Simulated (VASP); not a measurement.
# LiFeN (P-6m2) in VASP: single point with PBE

Aim: the single point of LiFeN with PBE.

Everything below comes from runs of VASP 6.6.1. Logs are shortened: lines on timing, memory, paths and dates and some standing lists are left out, and cuts for length are marked.

### 1 The cell of the first run

Symmetry: P-6m2, No. 187, hexagonal system. The conventional cell has a = 3.101 Å, b = 3.101 Å, c = 4.145 Å, α = 90.00°, β = 90.00°, γ = 120.00°. Li (site symmetry -6m2) has 2 N at 2.07 Å and 6 Fe at 2.74 Å within 2.8 Å. Within 2.4 Å of Fe (site symmetry -6m2) lie 3 N at 1.79 Å. N (site symmetry -6m2) has 3 Fe at 1.79 Å and 2 Li at 2.07 Å within 2.4 Å.

### 2 Single point, PBE, collinear spin, ferromagnetic start

Contents of INCAR:

```
SYSTEM = LiFeN
PREC     = Accurate       ! precision mode
ENCUT    = 750            ! plane-wave cutoff, eV
EDIFF    = 1E-6           ! SCF threshold, eV
ISMEAR   = 0              ! smearing method
SIGMA    = 0.05           ! smearing width, eV
LREAL    = .False.        ! projectors in reciprocal space
LASPH    = .True.         ! aspherical terms in the spheres
NELM     = 200            ! most SCF steps
ALGO     = Normal         ! electronic algorithm
ISIF     = 2              ! what is computed and relaxed
LWAVE    = .False.        ! write WAVECAR
LCHARG   = .False.        ! write CHGCAR
ISPIN    = 2              ! spin polarisation
MAGMOM   = 0.04 3.13 0.33 ! initial moments
LORBIT   = 11             ! projections on sites
NUPDOWN  = 4.2            ! fixed moment
LMAXMIX  = 4              ! l up to which the mixer works
GGA      = PE             ! functional
NBANDS   = 19             ! bands
GGA_COMPAT= .False.
```

Contents of KPOINTS:

```
Automatic mesh
0
Gamma
  12 12 8
  0 0 0
```

Contents of POSCAR:

```
LiFeN
1.0
    3.1006000000      0.0000000000      0.0000000000
   -1.5503000000      2.6851990000      0.0000000000
    0.0000000000      0.0000000000      4.1453390000
Li Fe N
1 1 1
Direct
    0.3333333333      0.6666666667      0.0000000000
    0.6666666667      0.3333333333      0.5000000000
    0.3333333333      0.6666666667      0.5000000000
```

Potentials or basis: VASP PAW PBE potentials, release 64 (Li_sv, Fe, N).

Started as:

```
cat potpaw_PBE.64/Li_sv/POTCAR potpaw_PBE.64/Fe/POTCAR potpaw_PBE.64/N/POTCAR > POTCAR
mpirun -np 1 vasp_std > vasp.out
```

OUTCAR:

```text
SYSTEM = LiFeN
   PREC = Accurate
   ENCUT = 750
   EDIFF = 1E-6
   ISMEAR = 0
   LREAL = .False.
   LASPH = .True.
   NELM = 200
   ISIF = 2
   ISPIN = 2
   LORBIT = 11
   NUPDOWN = 4.2
   GGA = PE

 ion  position               nearest neighbor table
   1  0.333  0.667  0.000-   3 2.07   3 2.07   2 2.74   2 2.74   2 2.74   2 2.74   2 2.74   2 2.74

   2  0.667  0.333  0.500-   3 1.79   3 1.79   3 1.79   1 2.74   1 2.74   1 2.74   1 2.74   1 2.74
                             1 2.74
   3  0.333  0.667  0.500-   2 1.79   2 1.79   2 1.79   1 2.07   1 2.07

  LATTYP: Found a hexagonal cell.
 ALAT       =     3.1006000000
 C/A-ratio  =     1.3369473650

  Lattice vectors:

 A1 = (   3.1006000000,   0.0000000000,   0.0000000000)
 A2 = (  -1.5503000000,   2.6851990000,   0.0000000000)
 A3 = (   0.0000000000,   0.0000000000,   4.1453390000)

Analysis of symmetry for initial positions (statically):
=====================================================================
 Subroutine PRICEL returns:
 Original cell was already a primitive cell.

 Routine SETGRP: Setting up the symmetry group for a
 hexagonal supercell.

 Subroutine GETGRP returns: Found 12 space group operations
 (whereof 12 operations were pure point group operations)
 out of a pool of 24 trial point group operations.

The static configuration has the point symmetry D_3h.

Analysis of symmetry for dynamics (positions and initial velocities):
=====================================================================
 Subroutine PRICEL returns:
 Original cell was already a primitive cell.

 Routine SETGRP: Setting up the symmetry group for a
 hexagonal supercell.

 Subroutine GETGRP returns: Found 12 space group operations
 (whereof 12 operations were pure point group operations)
 out of a pool of 24 trial point group operations.

The dynamic configuration has the point symmetry D_3h.

Analysis of structural, dynamic, and magnetic symmetry:
=====================================================================
 Subroutine PRICEL returns:
 Original cell was already a primitive cell.

 Routine SETGRP: Setting up the symmetry group for a
 hexagonal supercell.

 Subroutine GETGRP returns: Found 12 space group operations
 (whereof 12 operations were pure point group operations)
 out of a pool of 24 trial point group operations.

The overall configuration has the point symmetry D_3h.

 Subroutine INISYM returns: Found 12 space group operations
 (whereof 12 operations are pure point group operations),
 and found     1 'primitive' translations

----------------------------------------------------------------------------------------

                                     Primitive cell

  volume of cell :      34.5130

  direct lattice vectors                    reciprocal lattice vectors
     3.100600000  0.000000000  0.000000000     0.322518222  0.186205939  0.000000000
    -1.550300000  2.685199000  0.000000000     0.000000000  0.372411877  0.000000000
     0.000000000  0.000000000  4.145339000     0.000000000  0.000000000  0.241234794

  length of vectors
     3.100600000  3.100600548  4.145339000     0.372411943  0.372411877  0.241234794

  position of ions in fractional coordinates (direct lattice)
     0.333333333  0.666666667  0.000000000
     0.666666667  0.333333333  0.500000000
     0.333333333  0.666666667  0.500000000

  ion indices of the primitive-cell ions
   primitive index   ion index
                 1           1
                 2           2
                 3           3

----------------------------------------------------------------------------------------

 KPOINTS: Automatic mesh

Automatic generation of k-mesh.
 Grid dimensions read from file:
 generate k-points for:   12   12    8

 Generating k-lattice:

  Cartesian coordinates                     Fractional coordinates (reciprocal lattice)
     0.026876519  0.015517162  0.000000000     0.083333333  0.000000000  0.000000000
     0.000000000  0.031034323  0.000000000     0.000000000  0.083333333  0.000000000
     0.000000000  0.000000000  0.030154349     0.000000000  0.000000000  0.125000000

  Length of vectors
     0.031034329  0.031034323  0.030154349

  Shift w.r.t. Gamma in fractional coordinates (k-lattice)
     0.000000000  0.000000000  0.000000000

 Subroutine IBZKPT returns following result:
 ===========================================

 Found     95 irreducible k-points:

 Following reciprocal coordinates:
            Coordinates               Weight
  0.000000  0.000000  0.000000      1.000000
  0.083333 -0.000000  0.000000      6.000000
  0.166667 -0.000000  0.000000      6.000000
  0.250000 -0.000000  0.000000      6.000000
  0.333333 -0.000000  0.000000      6.000000
  0.416667 -0.000000  0.000000      6.000000
[... 16 lines left out ...]
  0.250000 -0.000000  0.125000     12.000000
  0.333333 -0.000000  0.125000     12.000000
 [... further k-points ...]
   k-points           NKPTS =     95   k-points in BZ     NKDIM =     95   number of bands    NBANDS=     19
   number of dos      NEDOS =    301   number of ions     NIONS =      3
   total plane-waves  NPLWV =  31360
   dimension x,y,z NGX =    28 NGY =   28 NGZ =   40
   dimension x,y,z NGXF=    56 NGYF=   56 NGZF=   80
   ions per type =               1   1   1
   NGX,Y,Z   is equivalent  to a cutoff of  15.01, 15.01, 16.04 a.u.
   NGXF,Y,Z  is equivalent  to a cutoff of  30.03, 30.03, 32.08 a.u.
 SYSTEM =  LiFeN
   PREC   = accura    normal or accurate (medium, high low for compatibility)
   ISTART =      0    job   : 0-new  1-cont  2-samecut
   ICHARG =      2    charge: 1-file 2-atom 10-const
   ISPIN  =      2    spin polarized calculation?
   LNONCOLLINEAR =      F non collinear calculations
   LSORBIT =      F    spin-orbit coupling
   LASPH  =      T    aspherical Exc in radial PAW
   ENCUT  =  750.0 eV  55.12 Ry    7.42 a.u.   6.92  6.92  9.26*2*pi/ulx,y,z
   NELM   =    200;   NELMIN=  2; NELMDL= -5     # of ELM steps
   EDIFF  = 0.1E-05   stopping-criterion for ELM
   LREAL  =      F    real-space projection
   EDIFFG = 0.1E-04   stopping-criterion for IOM
   NSW    =      0    number of steps for IOM
   IBRION =     -1    ionic relax: 0-MD 1-quasi-New 2-CG
   NFREE  =      0    steps in history (QN), initial steepest desc. (CG)
   ISIF   =      2    stress and relaxation
   ISYM   =      2    0-nonsym 1-usesym 2-fastsym
   POTIM  = 0.5000    time-step for ionic-motion
   TEBEG  =    0.0;   TEEND  =   0.0 temperature during run
   PSTRESS=    0.0 pullay stress
   NELECT =      16.0000    total number of electrons
   NUPDOWN=       4.2000    fix difference up-down
   EMIN   =  10.00;   EMAX   =-10.00  energy-range for DOS
   EFERMI =   0.00;   METHOD = LEGACY
   ISMEAR =     0;   SIGMA  =   0.05  broadening in eV -4-tet -1-fermi 0-gaus
   EFERMI_NEDOS =   21; number of points for ismear=-14 and -15
   IALGO  =     38    algorithm
   IMIX   =      4    mixing-type and parameters
     AMIX     =   0.40;   BMIX     =  1.00
     AMIX_MAG =   1.60;   BMIX_MAG =  1.00
  volume/ion in A,a.u.               =      11.50        77.63
  Fermi-wavevector in a.u.,A,eV,Ry     =   1.267031  2.394342 21.842368  1.605369
  Thomas-Fermi vector in A             =   2.400201
   LORBIT       =     11    0 simple, 1 ext, 2 COOP (PROOUT), +10 PAW based schemes
   GGA     = PE    functional components
   LHFCALC =     F    Hartree Fock is set to
   AEXX    =    0.0000 exact exchange contribution
   IVDW    =     0    specifies the selected vdW correction
   LEPSILON=     F    determine dielectric tensor
   LRPA    =     F    only Hartree local field effects (RPA)
 spin polarized calculation
 Gauss-broadening in eV      SIGMA  =   0.05
  energy-cutoff  :      750.00
  volume of cell :       34.51
 maximum number of plane-waves:      1636
 NGX is ok and might be reduce to    28

 number of electron      16.0000000 magnetization       4.2000327

 Free energy of the ion-electron system (eV)
  ---------------------------------------------------
  ext. energy  EPLUGINS =         0.00000000
  ---------------------------------------------------
  free energy    TOTEN  =       -17.41069077 eV

  energy without entropy =      -17.40828485  energy(sigma->0) =      -17.40948781

 E-fermi :   3.0204     XC(G=0): -10.2219

 val. band max:        5.5069278663   @ k =   0.1667   0.1667   0.5000
 cond. band min:       3.0281104385   @ k =   0.5000  -0.0000   0.3750
 fundamental gap:     -2.4788174278
 Fermi energy:         5.5947059520

 spin component 1

 k-point     1 :       0.0000    0.0000    0.0000
  band No.  band energies     occupation
      1     -41.6391      1.00000
      2     -12.2434      1.00000
      3      -3.0831      1.00000
      4      -3.0831      1.00000
      5      -0.9634      1.00000
      6      -0.2788      1.00000
[... 11 lines left out ...]
     18      20.8373      0.00000
     19      23.3078      0.00000
[... 489 lines left out ...]
      3      -3.1824      1.00000
      4      -1.9590      1.00000
      5      -1.8436      1.00000
      6       0.2317      1.00000
[... 11 lines left out ...]
     18      21.2132      0.00000
     19      21.5208      0.00000

 [... further k-points ...]

 spin component 2

 k-point     1 :       0.0000    0.0000    0.0000
  band No.  band energies     occupation
      1     -41.5912      1.00000
      2     -11.5310      1.00000
      3      -1.3985      1.00000
      4      -1.3985      1.00000
      5      -0.1557      1.00000
      6       1.4342      1.00000
[... 11 lines left out ...]
     18      21.8864      0.00000
     19      23.8869      0.00000
[... 489 lines left out ...]
      3      -1.9719      1.00000
      4      -0.3198      1.00000
      5      -0.2230      1.00000
      6       2.2159      1.00000
[... 11 lines left out ...]
     18      22.2565      0.00000
     19      22.3053      0.00000

 [... further k-points ...]

------------------------ aborting loop because EDIFF is reached ----------------------------------------

  FORCE on cell =-STRESS in cart. coord.  units (eV):
  Direction    XX          YY          ZZ          XY          YZ          ZX
  --------------------------------------------------------------------------------------
  -------------------------------------------------------------------------------------
  Total        8.5939677      8.5939717      0.5520906      0.0000000      0.0000000      0.0000000
  in kB      398.9532667    398.9534548     25.6294123      0.0000000      0.0000000      0.0000000
  external PRESSURE =     274.5120446 kB  Pullay stress =       0.0000000 kB

 VOLUME and BASIS-vectors are now :
 -----------------------------------------------------------------------------
  energy-cutoff  :      750.00
  volume of cell :       34.51
      direct lattice vectors                 reciprocal lattice vectors
     3.100600000  0.000000000  0.000000000     0.322518222  0.186205939  0.000000000
    -1.550300000  2.685199000  0.000000000     0.000000000  0.372411877  0.000000000
     0.000000000  0.000000000  4.145339000     0.000000000  0.000000000  0.241234794

 POSITION                                       TOTAL-FORCE (eV/Angst)
 -----------------------------------------------------------------------------------
     -0.00000      1.79013      0.00000        -0.000000      0.000000      0.000000
      1.55030      0.89507      2.07267        -0.000000      0.000000      0.000000
     -0.00000      1.79013      2.07267         0.000000     -0.000000      0.000000
 -----------------------------------------------------------------------------------
    total drift:                               -0.000000      0.000009     -0.000000

  FREE ENERGIE OF THE ION-ELECTRON SYSTEM (eV)
  ---------------------------------------------------
  free  energy   TOTEN  =       -17.4106907704 eV

  energy  without entropy=      -17.4082848479  energy(sigma->0) =      -17.40948781

 total charge

# of ion       s       p       d       tot
------------------------------------------
    1        2.029   0.075   0.000   2.104
    2        0.539   0.755   6.208   7.502
    3        1.265   2.518   0.000   3.783
--------------------------------------------------
tot          3.833   3.348   6.208  13.390

 magnetization (x)

# of ion       s       p       d       tot
------------------------------------------
    1        0.003   0.022   0.000   0.025
    2        0.079   0.162   3.141   3.382
    3        0.025   0.263   0.000   0.288
--------------------------------------------------
tot          0.107   0.448   3.141   3.695
```

Wall time 3.2 min (1 thread of Intel Xeon 8481C, shared host); peak memory 0.33 GiB.

What came out:

| Quantity | Value |
| --- | --- |
| Free energy | -17.4107 eV |
| Pressure | 27.5 GPa |
| Net moment | 4.20 μB per cell |
| Site moments | Li +0.03; Fe +3.38; N +0.29 μB |
| Valence electrons inside the program's atomic spheres | Li 2.10; Fe 7.50; N 3.78 |

Stress tensor (GPa, compression positive):
```
39.90  0.00  0.00
 0.00 39.90  0.00
 0.00  0.00  2.56
```

Caveat: the stress differs along the axes, from 3 to 40 GPa; the total moment is fixed, so each spin has its own Fermi level and the state may be an excited one; a cell with one magnetic atom can't hold antiferromagnetic order, which such compounds often take.
